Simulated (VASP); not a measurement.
# CdS (P3m1) in VASP: settings compared

Aim: see how the results for CdS move with the level of theory and the settings. Levels: PBE, PBEsol. Tasks: elastic constants, dielectric tensor.

Everything below comes from runs of VASP 6.6.1. Logs are shortened: lines on timing, memory, paths and dates and some standing lists are left out, and cuts for length are marked.

### Step 1. The cell of the first run

The structure is trigonal, space group P3m1 (No. 156). Conventional cell: a = 4.261 Å, b = 4.261 Å, c = 5.804 Å, α = 90.00°, β = 90.00°, γ = 120.00°. Cd (site symmetry 3m) has 3 S at 2.46 Å within 3.2 Å. S (site symmetry 3m) has 3 Cd at 2.46 Å within 3.2 Å.

### Step 2. Elastic constants, PBE

Input file INCAR:

```
SYSTEM = CdS
ALGO = Normal
EDIFF = 1E-8
ENCUT = 600
GGA = PE
IBRION = 6
ISIF = 3
ISMEAR = 0
LASPH = .True.
LCHARG = .False.
LREAL = .False.
LWAVE = .False.
NBANDS = 16
NELM = 80
NFREE = 2
NSW = 1
POTIM = 0.015
PREC = Accurate
SIGMA = 0.01
```

Input file KPOINTS:

```
k-points
0
Gamma
  5 5 4
  0 0 0
```

Input file POSCAR:

```
CdS
1.0
    4.2611695877      0.0000000000      0.0000000000
   -2.1305847939      3.6902811128      0.0000000000
    0.0000000000      0.0000000000      5.8041729400
Cd S
1 1
Direct
    0.0000000000      0.0000000000      0.4426919200
    0.6666666667      0.3333333333      0.4343080800
```

Potentials or basis: VASP PAW PBE potentials, release 64 (Cd, S).

Command:

```console
$ cat potpaw_PBE.64/Cd/POTCAR potpaw_PBE.64/S/POTCAR > POTCAR
$ mpirun -np 1 vasp_std > vasp.out
```

OUTCAR:

```text
SYSTEM = CdS
   EDIFF = 1E-8
   ENCUT = 600
   GGA = PE
   IBRION = 6
   ISIF = 3
   ISMEAR = 0
   LASPH = .True.
   LREAL = .False.
   NELM = 80
   NFREE = 2
   NSW = 1
   POTIM = 0.015
   PREC = Accurate

 ion  position               nearest neighbor table
   1  0.000  0.000  0.443-   2 2.46   2 2.46   2 2.46
   2  0.667  0.333  0.434-   1 2.46   1 2.46   1 2.46

  LATTYP: Found a hexagonal cell.
 ALAT       =     4.2611695877
 C/A-ratio  =     1.3621079426

  Lattice vectors:

 A1 = (   4.2611695877,   0.0000000000,   0.0000000000)
 A2 = (  -2.1305847939,   3.6902811128,   0.0000000000)
 A3 = (   0.0000000000,   0.0000000000,   5.8041729400)

Analysis of symmetry for initial positions (statically):
=====================================================================
 Subroutine PRICEL returns:
 Original cell was already a primitive cell.

 Routine SETGRP: Setting up the symmetry group for a
 hexagonal supercell.

 Subroutine GETGRP returns: Found  6 space group operations
 (whereof  6 operations were pure point group operations)
 out of a pool of 24 trial point group operations.

The static configuration has the point symmetry C_3v.

Analysis of symmetry for dynamics (positions and initial velocities):
=====================================================================
 Subroutine PRICEL returns:
 Original cell was already a primitive cell.

 Routine SETGRP: Setting up the symmetry group for a
 hexagonal supercell.

 Subroutine GETGRP returns: Found  6 space group operations
 (whereof  6 operations were pure point group operations)
 out of a pool of 24 trial point group operations.

The dynamic configuration has the point symmetry C_3v.

 Subroutine INISYM returns: Found  6 space group operations
 (whereof  6 operations are pure point group operations),
 and found     1 'primitive' translations

----------------------------------------------------------------------------------------

                                     Primitive cell

  volume of cell :      91.2701

  direct lattice vectors                    reciprocal lattice vectors
     4.261169588  0.000000000  0.000000000     0.234677353  0.135491033  0.000000000
    -2.130584794  3.690281113  0.000000000     0.000000000  0.270982066  0.000000000
     0.000000000  0.000000000  5.804172940     0.000000000  0.000000000  0.172289835

  length of vectors
     4.261169588  4.261169588  5.804172940     0.270982066  0.270982066  0.172289835

  position of ions in fractional coordinates (direct lattice)
     0.000000000  0.000000000  0.442691920
     0.666666667  0.333333333  0.434308080

  ion indices of the primitive-cell ions
   primitive index   ion index
                 1           1
                 2           2

----------------------------------------------------------------------------------------

 KPOINTS: k-points

Automatic generation of k-mesh.
 Grid dimensions read from file:
 generate k-points for:    5    5    4

 Generating k-lattice:

  Cartesian coordinates                     Fractional coordinates (reciprocal lattice)
     0.046935471  0.027098207  0.000000000     0.200000000 -0.000000000  0.000000000
     0.000000000  0.054196413  0.000000000     0.000000000  0.200000000  0.000000000
     0.000000000  0.000000000  0.043072459     0.000000000  0.000000000  0.250000000

  Length of vectors
     0.054196413  0.054196413  0.043072459

  Shift w.r.t. Gamma in fractional coordinates (k-lattice)
     0.000000000  0.000000000  0.000000000

 Subroutine IBZKPT returns following result:
 ===========================================

 Found     17 irreducible k-points:

 Following reciprocal coordinates:
            Coordinates               Weight
  0.000000  0.000000  0.000000      1.000000
  0.200000 -0.000000  0.000000      6.000000
  0.400000 -0.000000  0.000000      6.000000
  0.200000  0.200000  0.000000      6.000000
  0.400000  0.200000  0.000000      6.000000
  0.000000  0.000000  0.250000      2.000000
[... 9 lines left out ...]
  0.200000  0.200000  0.500000      6.000000
  0.400000  0.200000  0.500000      6.000000
   k-points           NKPTS =     17   k-points in BZ     NKDIM =     17   number of bands    NBANDS=     16
   number of dos      NEDOS =    301   number of ions     NIONS =      2
   total plane-waves  NPLWV =  62208
   dimension x,y,z NGX =    36 NGY =   36 NGZ =   48
   dimension x,y,z NGXF=    72 NGYF=   72 NGZF=   96
   ions per type =               1   1
   NGX,Y,Z   is equivalent  to a cutoff of  14.05, 14.05, 13.75 a.u.
   NGXF,Y,Z  is equivalent  to a cutoff of  28.09, 28.09, 27.50 a.u.
 SYSTEM =  CdS
   PREC   = accura    normal or accurate (medium, high low for compatibility)
   ISTART =      0    job   : 0-new  1-cont  2-samecut
   ICHARG =      2    charge: 1-file 2-atom 10-const
   ISPIN  =      1    spin polarized calculation?
   LNONCOLLINEAR =      F non collinear calculations
   LSORBIT =      F    spin-orbit coupling
   LASPH  =      T    aspherical Exc in radial PAW
   ENCUT  =  600.0 eV  44.10 Ry    6.64 a.u.   8.51  8.51 11.59*2*pi/ulx,y,z
   NELM   =     80;   NELMIN=  2; NELMDL= -5     # of ELM steps
   EDIFF  = 0.1E-07   stopping-criterion for ELM
   LREAL  =      F    real-space projection
   EDIFFG = 0.1E-06   stopping-criterion for IOM
   NSW    =     61    number of steps for IOM
   IBRION =      6    ionic relax: 0-MD 1-quasi-New 2-CG
   NFREE  =      2    steps in history (QN), initial steepest desc. (CG)
   ISIF   =      3    stress and relaxation
   ISYM   =      2    0-nonsym 1-usesym 2-fastsym
   POTIM  = 0.0150    time-step for ionic-motion
   TEBEG  =    0.0;   TEEND  =   0.0 temperature during run
   PSTRESS=    0.0 pullay stress
   NELECT =      18.0000    total number of electrons
   NUPDOWN=      -1.0000    fix difference up-down
   EMIN   =  10.00;   EMAX   =-10.00  energy-range for DOS
   EFERMI =   0.00;   METHOD = LEGACY
   ISMEAR =     0;   SIGMA  =   0.01  broadening in eV -4-tet -1-fermi 0-gaus
   EFERMI_NEDOS =   21; number of points for ismear=-14 and -15
   IALGO  =     38    algorithm
   IMIX   =      4    mixing-type and parameters
     AMIX     =   0.40;   BMIX     =  1.00
     AMIX_MAG =   1.60;   BMIX_MAG =  1.00
  volume/ion in A,a.u.               =      45.64       307.96
  Fermi-wavevector in a.u.,A,eV,Ry     =   0.952919  1.800756 12.354841  0.908055
  Thomas-Fermi vector in A             =   2.081527
   LORBIT       =      0    0 simple, 1 ext, 2 COOP (PROOUT), +10 PAW based schemes
   GGA     = PE    functional components
   LHFCALC =     F    Hartree Fock is set to
   AEXX    =    0.0000 exact exchange contribution
   IVDW    =     0    specifies the selected vdW correction
   LEPSILON=     F    determine dielectric tensor
   LRPA    =     F    only Hartree local field effects (RPA)
 finite differences with symmetry
 non-spin polarized calculation
 Gauss-broadening in eV      SIGMA  =   0.01
  energy-cutoff  :      600.00
  volume of cell :       91.27
 maximum number of plane-waves:      3101
 NGX is ok and might be reduce to    36

--------------------------------------- Ionic step        1  -------------------------------------------

 number of electron      17.9999999 magnetization

 Free energy of the ion-electron system (eV)
  ---------------------------------------------------
  ext. energy  EPLUGINS =         0.00000000
  ---------------------------------------------------
  free energy    TOTEN  =        -5.64031632 eV

  energy without entropy =       -5.64031632  energy(sigma->0) =       -5.64031632

------------------------ aborting loop because EDIFF is reached ----------------------------------------

  FORCE on cell =-STRESS in cart. coord.  units (eV):
  Direction    XX          YY          ZZ          XY          YZ          ZX
  --------------------------------------------------------------------------------------
  -------------------------------------------------------------------------------------
  Total       -0.0570457     -0.0570457     -0.0126956      0.0000000      0.0000000      0.0000000
  in kB       -1.0013934     -1.0013934     -0.2228624      0.0000000      0.0000000      0.0000000
  external PRESSURE =      -0.7418831 kB  Pullay stress =       0.0000000 kB
[... 89 lines left out ...]
  FREE ENERGIE OF THE ION-ELECTRON SYSTEM (eV)
  ---------------------------------------------------
  free  energy   TOTEN  =        -5.6348121011 eV

  energy  without entropy=       -5.6348121011  energy(sigma->0) =       -5.63481210

[... ionic steps 4 to 18 ...]

--------------------------------------- Ionic step       19  -------------------------------------------

 number of electron      17.9999999 magnetization

------------------------ aborting loop because EDIFF is reached ----------------------------------------
[... 67 lines left out ...]
--------------------------------------- Ionic step       21  -------------------------------------------

 number of electron      17.9999999 magnetization

 Free energy of the ion-electron system (eV)
  ---------------------------------------------------
  ext. energy  EPLUGINS =         0.00000000
  ---------------------------------------------------
  free energy    TOTEN  =        -5.64028808 eV

  energy without entropy =       -5.64028808  energy(sigma->0) =       -5.64028808

 E-fermi :  -2.0382     XC(G=0):  -6.1429

 val. band max:       -2.1086462875   @ k =   0.0000   0.0000   0.5000
 cond. band min:      -0.6417550280   @ k =   0.0000   0.0000   0.0000
 fundamental gap:      1.4668912594
 Fermi energy:        -2.0382393347

 k-point     1 :       0.0000    0.0000    0.0000
  band No.  band energies     occupation
      1     -13.7161      2.00000
      2      -9.7539      2.00000
      3      -9.7539      2.00000
      4      -9.2524      2.00000
      5      -9.2524      2.00000
      6      -9.0476      2.00000
[... 341 lines left out ...]
  FREE ENERGIE OF THE ION-ELECTRON SYSTEM (eV)
  ---------------------------------------------------
  free  energy   TOTEN  =        -5.6402880828 eV

  energy  without entropy=       -5.6402880828  energy(sigma->0) =       -5.64028808

 INTERNAL STRAIN TENSORS FROM STRAINED CELLS
 ============================================

 INTERNAL STRAIN TENSOR FOR ION    1 for displacements in x,y,z  (eV/Angst):
          X           Y           Z          XY          YZ          ZX
  --------------------------------------------------------------------------------
  x    -0.00000     0.00000     0.00000     8.68823     0.00000    -0.37210
  y     8.71685    -8.74661     0.00000    -0.00007    -0.36981    -0.00033
  z    -0.36201    -0.36245    -0.02902     0.00002    -0.00195     0.00012

 INTERNAL STRAIN TENSORS FROM DISPLACED ATOMS
 ============================================

 INTERNAL STRAIN TENSOR FOR ION    1 for displacements in x,y,z  (eV/Angst):
          X           Y           Z          XY          YZ          ZX
  --------------------------------------------------------------------------------
  x    -0.00000     0.00000     0.00000     8.68527     0.00000    -0.37448
  y     8.68527    -8.68527     0.00000     0.00000    -0.37448     0.00000
  z    -0.35998    -0.35998    -0.02407     0.00000    -0.00000     0.00000

 INTERNAL STRAIN TENSOR FOR ION    2 for displacements in x,y,z  (eV/Angst):
          X           Y           Z          XY          YZ          ZX
  --------------------------------------------------------------------------------
  x     0.00000    -0.00000    -0.00000    -8.68196    -0.00000     0.37184
  y    -8.68196     8.68196     0.00000    -0.00000     0.37184    -0.00000
  z     0.36029     0.36029     0.02995    -0.00000     0.00000     0.00000

 Eigenvectors and eigenvalues of the dynamical matrix
 ----------------------------------------------------

   1 f  =    8.634866 THz    54.254463 2PiTHz  288.028126 cm-1    35.710920 meV
             X         Y         Z           dx          dy          dz
      0.000000  0.000000  2.569460    -0.270152    0.385372   -0.000000
      2.130585  1.230094  2.520799     0.506475   -0.722488    0.000000
[... 21 lines left out ...]
   6 f/i=    0.006514 THz     0.040930 2PiTHz    0.217289 cm-1     0.026940 meV
             X         Y         Z           dx          dy          dz
      0.000000  0.000000  2.569460    -0.000000   -0.000000    0.877280
      2.130585  1.230094  2.520799    -0.000000   -0.000000    0.479978

--------------------------------------------------------------------------------------------------------

 ELASTIC MODULI CONTR FROM IONIC RELAXATION (kBar)
 Direction    XX          YY          ZZ          XY          YZ          ZX
 --------------------------------------------------------------------------------
 XX        -226.7231    121.3450     -3.9463      0.0000      7.4788     -0.0000
 YY         121.3450   -226.7231     -3.9463      0.0000     -7.4788      0.0000
 ZZ          -3.9463     -3.9463     -0.2956      0.0000     -0.0000     -0.0000
 XY           0.0000      0.0000      0.0000   -174.0341      0.0000      7.4788
 YZ           7.4788     -7.4788     -0.0000      0.0000     -0.3214      0.0000
 ZX          -0.0000      0.0000     -0.0000      7.4788      0.0000     -0.3214
 --------------------------------------------------------------------------------

 TOTAL ELASTIC MODULI (kBar)
 Direction    XX          YY          ZZ          XY          YZ          ZX
 --------------------------------------------------------------------------------
 XX         730.7139    425.3939     -5.4678     -0.0000     -0.0329      0.0000
 YY         425.3939    730.7139     -5.4678     -0.0000      0.0329     -0.0000
 ZZ          -5.4678     -5.4678      3.9513      0.0000      0.0000     -0.0000
 XY          -0.0000     -0.0000      0.0000    152.6600     -0.0000     -0.0329
 YZ          -0.0329      0.0329      0.0000     -0.0000     -1.9680      0.0000
 ZX           0.0000     -0.0000     -0.0000     -0.0329      0.0000     -1.9680
 --------------------------------------------------------------------------------
```

Wall time 24 min (1 thread of Intel Xeon 8259CL, shared host); peak memory 0.39 GiB.

What came out:

* Voigt bulk modulus: 25 GPa
* Highest phonon frequency at Γ, LO-TO splitting left out: 288 cm⁻¹

Phonon frequencies in cm⁻¹ (negative: imaginary):
| q point | frequencies |
| --- | --- |
| (0.000, 0.000, 0.000) | 0 0 0 22 288 288 |

Elastic tensor in Voigt notation (GPa, in the Cartesian axes of the cell as first typed):
```
73 42 -1  0  0  0
42 73 -1  0  0  0
-1 -1  0  0  0  0
 0  0  0  0  0  0
 0  0  0  0  0  0
 0  0  0  0  0 15
```

Clamped-ion elastic tensor (GPa):
```
96 30  0 -1  0  0
30 96  0  1  0  0
 0  0  0  0  0  0
-1  1  0  0  0  0
 0  0  0  0  0 -1
 0  0  0  0 -1 33
```

On the elastic constants: the cell is under a tension of 0.07 GPa (a pressure of −0.07 GPa), the mean of the first three numbers on OUTCAR's first "in kB" line. By the convention of its IBRION = 6 tables, VASP leaves the pressure out of the nine constants of the upper-left block (C11, C12, …, C33). The slopes of stress against strain, which give the moduli and decide stability, include it. So 0.07 GPa was taken from those nine, and the others, such as C44, are unchanged. The table in the OUTCAR excerpt is as VASP printed it.

Caveat: the elastic tensor has a negative eigenvalue, so either the cell is unstable as it stands or the mesh is too thin.

(Continued in part 2 of 2.)
